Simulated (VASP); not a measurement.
# YbB2 (P6/mmm) in VASP: a series of runs

YbB2 is run at these levels: PBE; tasks: single point.

Program: VASP 6.6.1. These are calculated values, not measurements. Logs are shortened: lines on timing, memory, paths and dates and some standing lists are left out, and cuts for length are marked.

**1. The cell of the first run**

Symmetry: P6/mmm, No. 191, hexagonal system. The conventional cell has a = 3.135 Å, b = 3.135 Å, c = 3.714 Å, α = 90.00°, β = 90.00°, γ = 120.00°. Within 3.4 Å of Yb (site symmetry 6/mmm) lie 12 B at 2.59 Å and 6 Yb at 3.13 Å. Within 2.4 Å of B (site symmetry -6m2) lie 3 B at 1.81 Å.

**2. Single point, PBE (10.54 Å³/atom)**

The input, INCAR:

```
ALGO = Normal ; EDIFF = 1E-6
ENCUT = 520 ; GGA = PE
ISIF = 2 ; ISMEAR = 0
LASPH = T ; LCHARG = F
LREAL = F ; LWAVE = F
NBANDS = 22 ; NELM = 60
PREC = Accurate ; SIGMA = 0.1
```

The input, KPOINTS:

```
k-points
0
Gamma
  15 15 12
```

The input, POSCAR:

```
YbB2
1.0
    3.1348559274      0.0000000000      0.0000000000
   -1.5674279637      2.7148648704      0.0000000000
    0.0000000000      0.0000000000      3.7136385252
Yb B
1 2
Direct
    0.0000000000      0.0000000000      0.0000000000
    0.3333333333      0.6666666667      0.5000000000
    0.6666666667      0.3333333333      0.5000000000
```

Potentials or basis: VASP PAW PBE potentials, release 64 (Yb, B).

Command:

```
$ cat potpaw_PBE.64/Yb/POTCAR potpaw_PBE.64/B/POTCAR > POTCAR
$ mpirun -np 1 vasp_std > vasp.out
```

OUTCAR:

```text
EDIFF = 1E-6
   ENCUT = 520
   GGA = PE
   ISIF = 2
   ISMEAR = 0
   LASPH = T
   LREAL = F
   NELM = 60
   PREC = Accurate

 ion  position               nearest neighbor table
   1  0.000  0.000  0.000-   2 2.59   3 2.59   2 2.59   3 2.59   3 2.59   3 2.59   2 2.59   2 2.59
                             3 2.59   3 2.59   2 2.59   2 2.59
   2  0.333  0.667  0.500-   3 1.81   3 1.81   3 1.81   1 2.59   1 2.59   1 2.59   1 2.59   1 2.59
                             1 2.59
   3  0.667  0.333  0.500-   2 1.81   2 1.81   2 1.81   1 2.59   1 2.59   1 2.59   1 2.59   1 2.59
                             1 2.59

  LATTYP: Found a hexagonal cell.
 ALAT       =     3.1348559274
 C/A-ratio  =     1.1846281332

  Lattice vectors:

 A1 = (   3.1348559274,   0.0000000000,   0.0000000000)
 A2 = (  -1.5674279637,   2.7148648704,   0.0000000000)
 A3 = (   0.0000000000,   0.0000000000,   3.7136385252)

Analysis of symmetry for initial positions (statically):
=====================================================================
 Subroutine PRICEL returns:
 Original cell was already a primitive cell.

 Routine SETGRP: Setting up the symmetry group for a
 hexagonal supercell.

 Subroutine GETGRP returns: Found 24 space group operations
 (whereof 24 operations were pure point group operations)
 out of a pool of 24 trial point group operations.

The static configuration has the point symmetry D_6h.

Analysis of symmetry for dynamics (positions and initial velocities):
=====================================================================
 Subroutine PRICEL returns:
 Original cell was already a primitive cell.

 Routine SETGRP: Setting up the symmetry group for a
 hexagonal supercell.

 Subroutine GETGRP returns: Found 24 space group operations
 (whereof 24 operations were pure point group operations)
 out of a pool of 24 trial point group operations.

The dynamic configuration has the point symmetry D_6h.

 Subroutine INISYM returns: Found 24 space group operations
 (whereof 24 operations are pure point group operations),
 and found     1 'primitive' translations

----------------------------------------------------------------------------------------

                                     Primitive cell

  volume of cell :      31.6057

  direct lattice vectors                    reciprocal lattice vectors
     3.134855927  0.000000000  0.000000000     0.318993926  0.184171229  0.000000000
    -1.567427964  2.714864870  0.000000000     0.000000000  0.368342458  0.000000000
     0.000000000  0.000000000  3.713638525     0.000000000  0.000000000  0.269277689

  length of vectors
     3.134855927  3.134855927  3.713638525     0.368342458  0.368342458  0.269277689

  position of ions in fractional coordinates (direct lattice)
     0.000000000  0.000000000  0.000000000
     0.333333333  0.666666667  0.500000000
     0.666666667  0.333333333  0.500000000

  ion indices of the primitive-cell ions
   primitive index   ion index
                 1           1
                 2           2
                 3           3

----------------------------------------------------------------------------------------

 KPOINTS: k-points

Automatic generation of k-mesh.
 Grid dimensions read from file:
 generate k-points for:   15   15   12

 Generating k-lattice:

  Cartesian coordinates                     Fractional coordinates (reciprocal lattice)
     0.021266262  0.012278082  0.000000000     0.066666667  0.000000000  0.000000000
     0.000000000  0.024556164  0.000000000     0.000000000  0.066666667  0.000000000
     0.000000000  0.000000000  0.022439807     0.000000000  0.000000000  0.083333333

  Length of vectors
     0.024556164  0.024556164  0.022439807

  Shift w.r.t. Gamma in fractional coordinates (k-lattice)
     0.000000000  0.000000000  0.000000000

 Subroutine IBZKPT returns following result:
 ===========================================

 Found    189 irreducible k-points:

 Following reciprocal coordinates:
            Coordinates               Weight
  0.000000  0.000000  0.000000      1.000000
  0.066667  0.000000  0.000000      6.000000
  0.133333  0.000000  0.000000      6.000000
  0.200000 -0.000000  0.000000      6.000000
  0.266667  0.000000  0.000000      6.000000
  0.333333  0.000000  0.000000      6.000000
[... 16 lines left out ...]
  0.333333  0.200000  0.000000     12.000000
  0.400000  0.200000  0.000000      6.000000
 [... further k-points ...]
   k-points           NKPTS =    189   k-points in BZ     NKDIM =    189   number of bands    NBANDS=     22
   number of dos      NEDOS =    301   number of ions     NIONS =      3
   total plane-waves  NPLWV =  16128
   dimension x,y,z NGX =    24 NGY =   24 NGZ =   28
   dimension x,y,z NGXF=    48 NGYF=   48 NGZF=   56
   ions per type =               1   2
   NGX,Y,Z   is equivalent  to a cutoff of  12.73, 12.73, 12.53 a.u.
   NGXF,Y,Z  is equivalent  to a cutoff of  25.46, 25.46, 25.07 a.u.
 SYSTEM =  unknown system
   PREC   = accura    normal or accurate (medium, high low for compatibility)
   ISTART =      0    job   : 0-new  1-cont  2-samecut
   ICHARG =      2    charge: 1-file 2-atom 10-const
   ISPIN  =      1    spin polarized calculation?
   LNONCOLLINEAR =      F non collinear calculations
   LSORBIT =      F    spin-orbit coupling
   LASPH  =      T    aspherical Exc in radial PAW
   ENCUT  =  520.0 eV  38.22 Ry    6.18 a.u.   5.83  5.83  6.90*2*pi/ulx,y,z
   NELM   =     60;   NELMIN=  2; NELMDL= -5     # of ELM steps
   EDIFF  = 0.1E-05   stopping-criterion for ELM
   LREAL  =      F    real-space projection
   EDIFFG = 0.1E-04   stopping-criterion for IOM
   NSW    =      0    number of steps for IOM
   IBRION =     -1    ionic relax: 0-MD 1-quasi-New 2-CG
   NFREE  =      0    steps in history (QN), initial steepest desc. (CG)
   ISIF   =      2    stress and relaxation
   ISYM   =      2    0-nonsym 1-usesym 2-fastsym
   POTIM  = 0.5000    time-step for ionic-motion
   TEBEG  =    0.0;   TEEND  =   0.0 temperature during run
   PSTRESS=    0.0 pullay stress
   NELECT =      30.0000    total number of electrons
   NUPDOWN=      -1.0000    fix difference up-down
   EMIN   =  10.00;   EMAX   =-10.00  energy-range for DOS
   EFERMI =   0.00;   METHOD = LEGACY
   ISMEAR =     0;   SIGMA  =   0.10  broadening in eV -4-tet -1-fermi 0-gaus
   EFERMI_NEDOS =   21; number of points for ismear=-14 and -15
   IALGO  =     38    algorithm
   IMIX   =      4    mixing-type and parameters
     AMIX     =   0.40;   BMIX     =  1.00
     AMIX_MAG =   1.60;   BMIX_MAG =  1.00
  volume/ion in A,a.u.               =      10.54        71.10
  Fermi-wavevector in a.u.,A,eV,Ry     =   1.608892  3.040364 35.219116  2.588532
  Thomas-Fermi vector in A             =   2.704689
   LORBIT       =      0    0 simple, 1 ext, 2 COOP (PROOUT), +10 PAW based schemes
   GGA     = PE    functional components
   LHFCALC =     F    Hartree Fock is set to
   AEXX    =    0.0000 exact exchange contribution
   IVDW    =     0    specifies the selected vdW correction
   LEPSILON=     F    determine dielectric tensor
   LRPA    =     F    only Hartree local field effects (RPA)
 non-spin polarized calculation
 Gauss-broadening in eV      SIGMA  =   0.10
  energy-cutoff  :      520.00
  volume of cell :       31.61
 maximum number of plane-waves:       868
 NGX is ok and might be reduce to    24

 number of electron      30.0000022 magnetization

 Free energy of the ion-electron system (eV)
  ---------------------------------------------------
  ext. energy  EPLUGINS =         0.00000000
  ---------------------------------------------------
  free energy    TOTEN  =       -17.98534086 eV

  energy without entropy =      -17.96874353  energy(sigma->0) =      -17.97704220

 E-fermi :   4.5436     XC(G=0): -12.7113

 val. band max:        4.5390953334   @ k =   0.0667   0.0667   0.1667
 cond. band min:       4.5465277908   @ k =   0.4000   0.1333   0.2500
 fundamental gap:      0.0074324574
 Fermi energy:         4.5436086318

 k-point     1 :       0.0000    0.0000    0.0000
  band No.  band energies     occupation
      1     -46.2685      2.00000
      2     -18.5064      2.00000
      3     -17.9765      2.00000
      4     -17.9765      2.00000
      5      -6.9685      2.00000
      6       2.9079      2.00000
[... 14 lines left out ...]
     21      11.8251      0.00000
     22      12.4211      0.00000

 k-point     2 :       0.0667    0.0000    0.0000
  band No.  band energies     occupation
      1     -46.2642      2.00000
      2     -18.4951      2.00000
      3     -18.0399      2.00000
      4     -17.9895      2.00000
      5      -6.8683      2.00000
      6       2.8781      2.00000
[... 14 lines left out ...]
     21      12.4297      0.00000
     22      12.4633      0.00000

 k-point     3 :       0.1333    0.0000    0.0000
  band No.  band energies     occupation
      1     -46.2519      2.00000
      2     -18.4631      2.00000
      3     -18.2146      2.00000
      4     -18.0260      2.00000
      5      -6.5782      2.00000
      6       2.7950      2.00000
[... 14 lines left out ...]
     21      12.3511      0.00000
     22      13.4196      0.00000

 k-point     4 :       0.2000   -0.0000    0.0000
  band No.  band energies     occupation
      1     -46.2339      2.00000
      2     -18.4611      2.00000
      3     -18.4156      2.00000
      4     -18.0793      2.00000
      5      -6.1244      2.00000
      6       1.9078      2.00000
[... 14 lines left out ...]
     21      12.4381      0.00000
     22      14.2572      0.00000

 k-point     5 :       0.2667    0.0000    0.0000
  band No.  band energies     occupation
      1     -46.2130      2.00000
      2     -18.7303      2.00000
      3     -18.3604      2.00000
      4     -18.1397      2.00000
      5      -5.5365      2.00000
      6       0.8690      2.00000
[... 14 lines left out ...]
     21      12.4079      0.00000
     22      15.2294      0.00000

 k-point     6 :       0.3333    0.0000    0.0000
  band No.  band energies     occupation
      1     -46.1930      2.00000
      2     -18.9757      2.00000
      3     -18.3070      2.00000
      4     -18.1967      2.00000
      5      -4.8398      2.00000
      6      -0.1850      2.00000
[... 14 lines left out ...]
     21      12.7743      0.00000
     22      16.3448      0.00000

 k-point     7 :       0.4000   -0.0000    0.0000
  band No.  band energies     occupation
      1     -46.1773      2.00000
      2     -19.1600      2.00000
      3     -18.2648      2.00000
      4     -18.2408      2.00000
      5      -4.0544      2.00000
      6      -1.2152      2.00000
[... 324 lines left out ...]
      6      -1.9998      2.00000
[... 14 lines left out ...]
     21      15.2090      0.00000
     22      16.5246      0.00000

 k-point    21 :       0.2000    0.2000    0.0000
  band No.  band energies     occupation
      1     -46.1882      2.00000
      2     -18.9182      2.00000
      3     -18.3426      2.00000
      4     -18.2942      2.00000
      5      -4.6643      2.00000
      6       0.2569      2.00000
[... 14 lines left out ...]
     21      14.4484      0.00000
     22      14.5882      0.00000

 k-point    22 :       0.2667    0.2000    0.0000
  band No.  band energies     occupation
      1     -46.1734      2.00000
      2     -19.0297      2.00000
      3     -18.4560      2.00000
      4     -18.2545      2.00000
      5      -3.9331      2.00000
      6      -0.4581      2.00000
[... 14 lines left out ...]
     21      15.0854      0.00000
     22      15.7737      0.00000

 k-point    23 :       0.3333    0.2000    0.0000
  band No.  band energies     occupation
      1     -46.1633      2.00000
      2     -19.0984      2.00000
      3     -18.5381      2.00000
      4     -18.2274      2.00000
      5      -3.1139      2.00000
      6      -1.3196      2.00000
[... 14 lines left out ...]
     21      15.5486      0.00000
     22      17.0796      0.00000

 k-point    24 :       0.4000    0.2000    0.0000
  band No.  band energies     occupation
      1     -46.1597      2.00000
      2     -19.1213      2.00000
      3     -18.5682      2.00000
      4     -18.2178      2.00000
      5      -2.2651      2.00000
      6      -2.1943      2.00000
[... 14 lines left out ...]
     21      15.5423      0.00000
     22      17.8181      0.00000

 [... further k-points ...]

------------------------ aborting loop because EDIFF is reached ----------------------------------------

  FORCE on cell =-STRESS in cart. coord.  units (eV):
  Direction    XX          YY          ZZ          XY          YZ          ZX
  --------------------------------------------------------------------------------------
  -------------------------------------------------------------------------------------
  Total        3.4506855      3.4506855      3.5172034      0.0000000      0.0000000      0.0000000
  in kB      174.9244523    174.9244523    178.2964269      0.0000000      0.0000000      0.0000000
  external PRESSURE =     176.0484438 kB  Pullay stress =       0.0000000 kB

 VOLUME and BASIS-vectors are now :
 -----------------------------------------------------------------------------
  energy-cutoff  :      520.00
  volume of cell :       31.61
      direct lattice vectors                 reciprocal lattice vectors
     3.134855927  0.000000000  0.000000000     0.318993926  0.184171229  0.000000000
    -1.567427964  2.714864870  0.000000000     0.000000000  0.368342458  0.000000000
     0.000000000  0.000000000  3.713638525     0.000000000  0.000000000  0.269277689

 POSITION                                       TOTAL-FORCE (eV/Angst)
 -----------------------------------------------------------------------------------
      0.00000      0.00000      0.00000         0.000000      0.000000      0.000000
     -0.00000      1.80991      1.85682         0.000000      0.000000      0.000000
      1.56743      0.90495      1.85682        -0.000000      0.000000     -0.000000
 -----------------------------------------------------------------------------------
    total drift:                               -0.000000      0.000000     -0.000000

  FREE ENERGIE OF THE ION-ELECTRON SYSTEM (eV)
  ---------------------------------------------------
  free  energy   TOTEN  =       -17.9853408643 eV

  energy  without entropy=      -17.9687435342  energy(sigma->0) =      -17.97704220
```

Run time: 5.8 min. Hardware: 1 thread of Intel Xeon 6975P-C (Granite Rapids), shared host; peak memory 0.27 GiB.

Results:

- Free energy: -17.9853 eV
- Pressure: 17.6 GPa
- Band gap on the k mesh: zero (bands 15 and 16 overlap by 1.44 eV)

Caveat: the cell stands under pressure; spin-orbit coupling is left out, which moves the levels of the heavy elements.

**3. Single point, PBE (10.88 Å³/atom)**

This run uses another cell than the first one, of 10.88 Å³/atom.

The input, INCAR:

```
SYSTEM = YbB2
  ALGO = Normal
  EDIFF = 1E-6
  ENCUT = 520
  GGA = PE
  ISIF = 2
  ISMEAR = 0
  LASPH = .True.
  LCHARG = .False.
  LREAL = .False.
  LWAVE = .False.
  NBANDS = 22
  NELM = 60
  PREC = Accurate
  SIGMA = 0.1
```

The input, KPOINTS:

```
k-points
0
Gamma
  15 15 12
  0 0 0
```

The input, POSCAR:

```
YbB2
1.0
    3.1674385674      0.0000000000      0.0000000000
   -1.5837192837      2.7430822643      0.0000000000
    0.0000000000      0.0000000000      3.7575508042
Yb B
1 2
Direct
    0.0000000000      0.0000000000      0.0000000000
    0.3333333333      0.6666666667      0.5000000000
    0.6666666667      0.3333333333      0.5000000000
```

Potentials or basis: VASP PAW PBE potentials, release 64 (Yb, B).

Command:

```
$ cat potpaw_PBE.64/Yb/POTCAR potpaw_PBE.64/B/POTCAR > POTCAR
$ mpirun -np 1 vasp_std > vasp.out
```

Run time: 7.5 min. Hardware: 1 thread of Intel Xeon 6975P-C (Granite Rapids), shared host; peak memory 0.27 GiB.

It converged, with:

```
Free energy            : -18.0738 eV
Pressure               : 10.7 GPa
Band gap on the k mesh : zero (bands 15 and 16 overlap by 1.38 eV)
```

Stress tensor (GPa, compression positive):
```
10.62  0.00  0.00
 0.00 10.62  0.00
 0.00  0.00 10.84
```

Levels at points of the mesh, in eV from the Fermi level:
```tsv
k point	band 13	band 14	band 15	band 16	band 17	band 18
(0.00, 0.00, 0.00)	-0.40	-0.40	-0.37	0.09	6.76	6.76
(0.00, 0.00, 0.50)	-0.32	1.07	1.07	3.69	3.69	4.09
```

Caveat: the cell stands under pressure; spin-orbit coupling is left out, which moves the levels of the heavy elements.

(Continued in part 2 of 3.)
